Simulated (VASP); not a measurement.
Wanted: the native input for a VASP 6.6.1 run.

- Task: relaxation of cell and atoms
- Functional: PBE
- Potentials or basis: VASP PAW PBE potentials, release 64 (Ba_sv, Zn)
- Cutoff: 600 eV
- k mesh: 8 × 8 × 8
- Occupations: gaussian, width 0.1 eV
- Spin: no spin polarisation
- Dipole correction: no
- Further INCAR settings: ALGO = Fast; EDIFF = 1e-06; IBRION = 2; EDIFFG = -0.01; NSW = 100; ISIF = 3

The structure of Ba3Zn lies in POSCAR:

```
Ba3Zn
1.0
    5.6761254790      0.0000000000      0.0000000000
    0.0000000000      5.6761254790      0.0000000000
    0.0000000000      0.0000000000      5.6761254790
Ba Zn
3 1
Direct
    0.0000000000      0.5000000000      0.5000000000
    0.5000000000      0.0000000000      0.5000000000
    0.5000000000      0.5000000000      0.0000000000
    0.0000000000      0.0000000000      0.0000000000
```

These files were run (other wordings do the same):

INCAR

```
SYSTEM = Ba3Zn
PREC = Accurate ; ENCUT = 600
EDIFF = 1E-6 ; ISMEAR = 0
SIGMA = 0.1 ; LREAL = .False.
LASPH = .True. ; NELM = 100
ALGO = Fast ; ISIF = 3
LWAVE = .False. ; LCHARG = .False.
GGA = PE ; IBRION = 2
NSW = 100 ; EDIFFG = -0.01
```

KPOINTS

```
Automatic mesh
0
Gamma
  8 8 8
  0 0 0
```

Potentials or basis: VASP PAW PBE potentials, release 64 (Ba_sv, Zn).

Command:

```console
$ cat potpaw_PBE.64/Ba_sv/POTCAR potpaw_PBE.64/Zn/POTCAR > POTCAR
$ mpirun -np 1 vasp_std > vasp.out
```

It gave:

```yaml
Relaxed_volume: 45.85 Å³/atom
Relaxed_cell: a = 5.682 Å, b = 5.682 Å, c = 5.682 Å, α = 90.00°, β = 90.00°, γ = 90.00°
Space_group_after_relaxing_to_0.1_Å: Pm-3m (No. 221)
Energy_gained_by_relaxing: 0.0 meV/atom
Ionic_steps: 2
Pressure_after_relaxing: 0.0 GPa
Band_gap_on_the_k_mesh: zero (bands 21 and 22 overlap by 0.31 eV)
```

Caveat: spin-orbit coupling is left out, which moves the levels of the heavy elements.

Run time: 6.5 min on 1 thread of Intel(R) Xeon(R) 6975P-C (Granite Rapids), with other jobs on the host, peak memory 0.47 GiB.
